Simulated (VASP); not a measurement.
# Te4O (P4mm) in VASP: single point with PBE

Aim: the single point of Te4O with PBE.

Everything below comes from runs of VASP 6.6.1. Logs are shortened: lines on timing, memory, paths and dates and some standing lists are left out, and cuts for length are marked.

## Step 1: The cell of the first run

It takes space group P4mm (No. 99, tetragonal). The conventional cell has a = 4.548 Å, b = 4.548 Å, c = 8.694 Å, α = 90.00°, β = 90.00°, γ = 90.00°. Within 3.4 Å of Te (site symmetry 4mm) lie 1 Te at 2.59 Å and 1 O at 3.16 Å. Te (site symmetry 2mm) has 2 O at 2.29 Å within 3.0 Å. Te (site symmetry 4mm) has 1 Te at 2.59 Å and 1 O at 2.95 Å within 3.4 Å. Within 3.0 Å of O (site symmetry 4mm) lie 5 Te at 2.29 to 2.95 Å.

The cell was generated, and may not be a known phase.

## Step 2: Single point, PBE

INCAR reads:

```
SYSTEM = Te4O
PREC = Accurate
ENCUT = 600
EDIFF = 1E-6
ISMEAR = 0
SIGMA = 0.2
LREAL = .FALSE.
LASPH = .TRUE.
NELM = 120
ALGO = Normal
ISIF = 2
LWAVE = .FALSE.
LCHARG = .TRUE.
GGA = PE
LELF = .TRUE.
LVHAR = .TRUE.
NBANDS = 23
GGA_COMPAT = .FALSE.
```

KPOINTS reads:

```
Automatic mesh
0
G
  4 4 2
  0 0 0
```

POSCAR reads:

```
Te4O
1.0
    4.5481702337      0.0000000000      0.0000000000
    0.0000000000      4.5481702337      0.0000000000
    0.0000000000      0.0000000000      8.6944974129
Te O
4 1
Direct
    0.5000000000      0.5000000000      0.9413045705
    0.5000000000      0.0000000000      0.6109774690
    0.0000000000      0.5000000000      0.6109774690
    0.5000000000      0.5000000000      0.2387484090
    0.5000000000      0.5000000000      0.5775670525
```

Potentials or basis: VASP PAW PBE potentials, release 64 (Te, O).

Launch:

```sh
> cat potpaw_PBE.64/Te/POTCAR potpaw_PBE.64/O/POTCAR > POTCAR
> mpirun -np 1 vasp_std > vasp.out
```

OUTCAR:

```text
SYSTEM = Te4O
   PREC = Accurate
   ENCUT = 600
   EDIFF = 1E-6
   ISMEAR = 0
   LREAL = .FALSE.
   LASPH = .TRUE.
   NELM = 120
   ISIF = 2
   GGA = PE

 ion  position               nearest neighbor table
   1  0.500  0.500  0.941-   4 2.59   3 3.66   2 3.66   2 3.66   3 3.66
   2  0.500  0.000  0.611-   5 2.29   5 2.29   3 3.22   3 3.22   3 3.22   3 3.22   1 3.66   1 3.66

   3  0.000  0.500  0.611-   5 2.29   5 2.29   2 3.22   2 3.22   2 3.22   2 3.22   1 3.66   1 3.66

   4  0.500  0.500  0.239-   1 2.59
   5  0.500  0.500  0.578-   2 2.29   3 2.29   2 2.29   3 2.29

  LATTYP: Found a simple tetragonal cell.
 ALAT       =     4.5481702337
 C/A-ratio  =     1.9116473144

  Lattice vectors:

 A1 = (   4.5481702337,   0.0000000000,   0.0000000000)
 A2 = (   0.0000000000,   4.5481702337,   0.0000000000)
 A3 = (   0.0000000000,   0.0000000000,   8.6944974129)

Analysis of symmetry for initial positions (statically):
=====================================================================
 Subroutine PRICEL returns:
 Original cell was already a primitive cell.

 Routine SETGRP: Setting up the symmetry group for a
 simple tetragonal supercell.

 Subroutine GETGRP returns: Found  8 space group operations
 (whereof  8 operations were pure point group operations)
 out of a pool of 16 trial point group operations.

The static configuration has the point symmetry C_4v.

Analysis of symmetry for dynamics (positions and initial velocities):
=====================================================================
 Subroutine PRICEL returns:
 Original cell was already a primitive cell.

 Routine SETGRP: Setting up the symmetry group for a
 simple tetragonal supercell.

 Subroutine GETGRP returns: Found  8 space group operations
 (whereof  8 operations were pure point group operations)
 out of a pool of 16 trial point group operations.

The dynamic configuration has the point symmetry C_4v.

 Subroutine INISYM returns: Found  8 space group operations
 (whereof  8 operations are pure point group operations),
 and found     1 'primitive' translations

----------------------------------------------------------------------------------------

                                     Primitive cell

  volume of cell :     179.8531

  direct lattice vectors                    reciprocal lattice vectors
     4.548170234  0.000000000  0.000000000     0.219868639  0.000000000  0.000000000
     0.000000000  4.548170234  0.000000000     0.000000000  0.219868639  0.000000000
     0.000000000  0.000000000  8.694497413     0.000000000  0.000000000  0.115015274

  length of vectors
     4.548170234  4.548170234  8.694497413     0.219868639  0.219868639  0.115015274

  position of ions in fractional coordinates (direct lattice)
     0.500000000  0.500000000  0.941304571
     0.500000000  0.000000000  0.610977469
     0.000000000  0.500000000  0.610977469
     0.500000000  0.500000000  0.238748409
     0.500000000  0.500000000  0.577567053

  ion indices of the primitive-cell ions
   primitive index   ion index
                 1           1
                 2           2
                 3           3
                 4           4
                 5           5

----------------------------------------------------------------------------------------

 KPOINTS: Automatic mesh

Automatic generation of k-mesh.
 Grid dimensions read from file:
 generate k-points for:    4    4    2

 Generating k-lattice:

  Cartesian coordinates                     Fractional coordinates (reciprocal lattice)
     0.054967160  0.000000000  0.000000000     0.250000000  0.000000000  0.000000000
     0.000000000  0.054967160  0.000000000     0.000000000  0.250000000  0.000000000
     0.000000000  0.000000000  0.057507637     0.000000000  0.000000000  0.500000000

  Length of vectors
     0.054967160  0.054967160  0.057507637

  Shift w.r.t. Gamma in fractional coordinates (k-lattice)
     0.000000000  0.000000000  0.000000000

 Subroutine IBZKPT returns following result:
 ===========================================

 Found     12 irreducible k-points:

 Following reciprocal coordinates:
            Coordinates               Weight
  0.000000  0.000000  0.000000      1.000000
  0.250000  0.000000  0.000000      4.000000
  0.500000  0.000000  0.000000      2.000000
  0.250000  0.250000  0.000000      4.000000
  0.500000  0.250000  0.000000      4.000000
  0.500000  0.500000  0.000000      1.000000
  0.000000  0.000000  0.500000      1.000000
  0.250000  0.000000  0.500000      4.000000
  0.500000  0.000000  0.500000      2.000000
  0.250000  0.250000  0.500000      4.000000
  0.500000  0.250000  0.500000      4.000000
  0.500000  0.500000  0.500000      1.000000
   k-points           NKPTS =     12   k-points in BZ     NKDIM =     12   number of bands    NBANDS=     23
   number of dos      NEDOS =    301   number of ions     NIONS =      5
   total plane-waves  NPLWV =  90720
   dimension x,y,z NGX =    36 NGY =   36 NGZ =   70
   dimension x,y,z NGXF=    72 NGYF=   72 NGZF=  140
   ions per type =               4   1
   NGX,Y,Z   is equivalent  to a cutoff of  13.16, 13.16, 13.38 a.u.
   NGXF,Y,Z  is equivalent  to a cutoff of  26.32, 26.32, 26.77 a.u.
 SYSTEM =  Te4O
   PREC   = accura    normal or accurate (medium, high low for compatibility)
   ISTART =      0    job   : 0-new  1-cont  2-samecut
   ICHARG =      2    charge: 1-file 2-atom 10-const
   ISPIN  =      1    spin polarized calculation?
   LNONCOLLINEAR =      F non collinear calculations
   LSORBIT =      F    spin-orbit coupling
   LASPH  =      T    aspherical Exc in radial PAW
   ENCUT  =  600.0 eV  44.10 Ry    6.64 a.u.   9.08  9.08 17.37*2*pi/ulx,y,z
   NELM   =    120;   NELMIN=  2; NELMDL= -5     # of ELM steps
   EDIFF  = 0.1E-05   stopping-criterion for ELM
   LREAL  =      F    real-space projection
   EDIFFG = 0.1E-04   stopping-criterion for IOM
   NSW    =      0    number of steps for IOM
   IBRION =     -1    ionic relax: 0-MD 1-quasi-New 2-CG
   NFREE  =      0    steps in history (QN), initial steepest desc. (CG)
   ISIF   =      2    stress and relaxation
   ISYM   =      2    0-nonsym 1-usesym 2-fastsym
   POTIM  = 0.5000    time-step for ionic-motion
   TEBEG  =    0.0;   TEEND  =   0.0 temperature during run
   PSTRESS=    0.0 pullay stress
   NELECT =      30.0000    total number of electrons
   NUPDOWN=      -1.0000    fix difference up-down
   EMIN   =  10.00;   EMAX   =-10.00  energy-range for DOS
   EFERMI =   0.00;   METHOD = LEGACY
   ISMEAR =     0;   SIGMA  =   0.20  broadening in eV -4-tet -1-fermi 0-gaus
   EFERMI_NEDOS =   21; number of points for ismear=-14 and -15
   IALGO  =     38    algorithm
   IMIX   =      4    mixing-type and parameters
     AMIX     =   0.40;   BMIX     =  1.00
     AMIX_MAG =   1.60;   BMIX_MAG =  1.00
  volume/ion in A,a.u.               =      35.97       242.74
  Fermi-wavevector in a.u.,A,eV,Ry     =   0.901175  1.702974 11.049522  0.812117
  Thomas-Fermi vector in A             =   2.024224
   LORBIT       =      0    0 simple, 1 ext, 2 COOP (PROOUT), +10 PAW based schemes
   GGA     = PE    functional components
   LHFCALC =     F    Hartree Fock is set to
   AEXX    =    0.0000 exact exchange contribution
   IVDW    =     0    specifies the selected vdW correction
   LEPSILON=     F    determine dielectric tensor
   LRPA    =     F    only Hartree local field effects (RPA)
 non-spin polarized calculation
 Gauss-broadening in eV      SIGMA  =   0.20
  energy-cutoff  :      600.00
  volume of cell :      179.85
 maximum number of plane-waves:      6040
   NGX = 19   NGY = 19   NGZ = 35

 number of electron      30.0000005 magnetization

 Free energy of the ion-electron system (eV)
  ---------------------------------------------------
  ext. energy  EPLUGINS =         0.00000000
  ---------------------------------------------------
  free energy    TOTEN  =       -16.37518064 eV

  energy without entropy =      -16.30938848  energy(sigma->0) =      -16.34228456

 E-fermi :   3.1796     XC(G=0):  -7.9729

 val. band max:        3.1310637327   @ k =   0.2500   0.0000   0.5000
 cond. band min:       3.1806294204   @ k =   0.2500   0.2500   0.5000
 fundamental gap:      0.0495656878
 Fermi energy:         3.1795634856

 k-point     1 :       0.0000    0.0000    0.0000
  band No.  band energies     occupation
      1     -15.9127      2.00000
      2      -8.9362      2.00000
      3      -7.6307      2.00000
      4      -6.2759      2.00000
      5      -5.8533      2.00000
      6      -3.8037      2.00000
[... 15 lines left out ...]
     22       8.6024      0.00000
     23       9.1659      0.00000

 k-point     2 :       0.2500    0.0000    0.0000
  band No.  band energies     occupation
      1     -15.8511      2.00000
      2      -8.8795      2.00000
      3      -8.0422      2.00000
      4      -6.6599      2.00000
      5      -6.1706      2.00000
      6      -3.6415      2.00000
[... 15 lines left out ...]
     22       9.4827      0.00000
     23       9.8632      0.00000

 k-point     3 :       0.5000    0.0000    0.0000
  band No.  band energies     occupation
      1     -15.7863      2.00000
      2      -8.8038      2.00000
      3      -8.5616      2.00000
      4      -6.8145      2.00000
      5      -6.0903      2.00000
      6      -3.4587      2.00000
[... 15 lines left out ...]
     22       8.8915      0.00000
     23      10.4280      0.00000
[... 183 lines left out ...]
 k-point    11 :       0.5000    0.2500    0.5000
  band No.  band energies     occupation
      1     -15.7310      2.00000
      2      -8.7692      2.00000
      3      -8.4336      2.00000
      4      -7.6920      2.00000
      5      -5.9508      2.00000
      6      -2.1112      2.00000
[... 15 lines left out ...]
     22      10.0174      0.00000
     23      10.1262      0.00000

 k-point    12 :       0.5000    0.5000    0.5000
  band No.  band energies     occupation
      1     -15.6731      2.00000
      2      -8.7082      2.00000
      3      -8.2934      2.00000
      4      -8.2934      2.00000
      5      -5.9103      2.00000
      6      -1.5441      2.00000
[... 15 lines left out ...]
     22       9.2711      0.00000
     23       9.4516      0.00000

------------------------ aborting loop because EDIFF is reached ----------------------------------------

  FORCE on cell =-STRESS in cart. coord.  units (eV):
  Direction    XX          YY          ZZ          XY          YZ          ZX
  --------------------------------------------------------------------------------------
  -------------------------------------------------------------------------------------
  Total       -0.1734571     -0.1734571     -0.0126941      0.0000000      0.0000000     -0.0000000
  in kB       -1.5451999     -1.5451999     -0.1130824      0.0000000      0.0000000     -0.0000000
  external PRESSURE =      -1.0678274 kB  Pullay stress =       0.0000000 kB

 VOLUME and BASIS-vectors are now :
 -----------------------------------------------------------------------------
  energy-cutoff  :      600.00
  volume of cell :      179.85
      direct lattice vectors                 reciprocal lattice vectors
     4.548170234  0.000000000  0.000000000     0.219868639  0.000000000  0.000000000
     0.000000000  4.548170234  0.000000000     0.000000000  0.219868639  0.000000000
     0.000000000  0.000000000  8.694497413     0.000000000  0.000000000  0.115015274

 POSITION                                       TOTAL-FORCE (eV/Angst)
 -----------------------------------------------------------------------------------
      2.27409      2.27409      8.18417         0.000000     -0.000000     -0.018968
      2.27409      0.00000      5.31214         0.000000     -0.000000     -0.008847
      0.00000      2.27409      5.31214         0.000000     -0.000000     -0.008847
      2.27409      2.27409      2.07580         0.000000      0.000000     -0.018788
      2.27409      2.27409      5.02166         0.000000      0.000000      0.055451
 -----------------------------------------------------------------------------------
    total drift:                                0.000000      0.000000      0.000247

  FREE ENERGIE OF THE ION-ELECTRON SYSTEM (eV)
  ---------------------------------------------------
  free  energy   TOTEN  =       -16.3751806362 eV

  energy  without entropy=      -16.3093884760  energy(sigma->0) =      -16.34228456
```

Run time: 70 s. Hardware: 1 thread of Intel Xeon 8481C, shared host; peak memory 0.3 GiB.

Results:

| Property | Result |
| --- | --- |
| Free energy | -16.3752 eV |
| Pressure | -0.1 GPa |
| Largest force | 0.055 eV/Å |
| Band gap on the k mesh | zero (bands 15 and 16 overlap by 1.03 eV) |

Forces in eV/Å, atoms in the order of the input:
```
Te   0.000  0.000 -0.019
Te   0.000  0.000 -0.009
Te   0.000  0.000 -0.009
Te   0.000  0.000 -0.019
O    0.000  0.000  0.055
```

Stress tensor (GPa, compression positive):
```
-0.15  0.00  0.00
 0.00 -0.15  0.00
 0.00  0.00 -0.01
```

Caveat: the k points lie up to 0.36 Å⁻¹ apart, too coarse for converged energies and pressures of a metal; spin-orbit coupling is left out, which moves the levels of the heavy elements; this functional lacks dispersion, which binds layers or chains, so the pressure and a relaxed spacing across them are unreliable.

The gap in the log of VASP goes by the Fermi energy; the results here count the filled bands.